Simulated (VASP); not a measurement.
The system is Pt.

```
Pt
1.0
     2.76067    0.00000    0.00000
    -1.38033    2.39081    0.00000
     0.00000    0.00000    4.79213
Pt
2
Cartesian
  1.3803 0.7969 3.5941
  0.0000 1.5939 1.1980
```

This isn't the form of Pt at room conditions, which is fcc.

| Quantity | Value |
| --- | --- |
| Program | VASP 6.6.1 |
| Task | relaxation of cell and atoms |
| Functional | PBEsol |
| Potentials or basis | VASP PAW PBE potentials, release 64 (Pt) |
| Cutoff | 500 eV |
| k mesh | 9 × 9 × 5 |
| Occupations | methfessel-paxton, width 0.1 eV |
| Spin | no spin polarisation |

At the start: pressure -11.7 GPa; volume 15.81 Å³/atom.

Where does the relaxation end?

Over 6 steps the energy falls by 27.5 meV/atom and the volume is 15.08 Å³/atom (-4.6 %); space group P6_3/mmc (No. 194, to 0.1 Å) before and after.

The path:
| step | energy change (eV) | largest force (eV/Å) | pressure (GPa) | volume (Å³) |
| --- | --- | --- | --- | --- |
| 1 | 0.0000 | 0.0000 | -11.66 | 31.63 |
| 2 | 0.4355 | 0.0000 | 50.26 | 26.65 |
| 3 | -0.0545 | 0.0000 | -0.65 | 30.27 |
| 4 | -0.0546 | 0.0000 | -0.15 | 30.22 |
| 5 | -0.0546 | 0.0000 | 0.11 | 30.19 |
| 6 | -0.0551 | 0.0000 | 0.17 | 30.17 |

Final structure:
```yaml
crystal:
  lattice:
    - [2.72184, 0.00000, 0.00000]
    - [-1.36092, 2.35718, 0.00000]
    - [0.00000, 0.00000, 4.70166]
  atoms:
    - { symbol: Pt, position: [0.66667, 0.33333, 0.75000] }
    - { symbol: Pt, position: [0.33333, 0.66667, 0.25000] }
```

Caveat: the PAW data sets were made with another functional, which shifts forces and pressure a little.

Run time: the PBEsol cell relaxation behind this (2 atoms in its input) needed 60 s on one MPI rank of Intel Xeon 8481C. Launch command: `mpirun -np 1 vasp_std > vasp.out`. The host was shared, so the time is rough.
